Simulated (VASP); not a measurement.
TeW:

```
W Te
1.0
     0.00000    2.83202    2.83202
     2.83202    0.00000    2.83202
     2.83202    2.83202    0.00000
W Te
1 1
Direct
  0.00000 0.00000 0.00000
  0.50000 0.50000 0.50000
```

Base run:

```yaml
Program: VASP 6.6.1
Functional: PBE
Potentials_or_basis: VASP PAW PBE potentials, release 64 (W_sv, Te)
Cutoff: 520 eV
k_mesh: 14 × 14 × 14
Occupations: gaussian, width 0.1 eV
Spin: collinear spin
Starting_moments: "[0.85, -0.01] μB"
Fixed_moment: 1 μB
```

Its results: pressure -3.4 GPa; site moments W +0.82; Te -0.02 μB.

The run is repeated on the same cell with these changes: fixed moment from 1 μB to 2 μB; moments at the start from [0.85, -0.01] to [1.67, -0.01]. What comes out?

Pressure -1.1 GPa; site moments W +1.61; Te -0.03 μB.

Caveats: the total moment is fixed, so each spin has its own Fermi level and the state may be an excited one; the cell stands under tension (at least some runs).

Time and hardware: of two timed runs behind this (PBE single point; inputs of 2 atoms), the shorter took 1.7 min of wall time and the longer 3.3 min, on one MPI rank of AMD EPYC 9R45 (Zen 5) or Intel Xeon 8481C. The hosts were shared, so the times are rough.
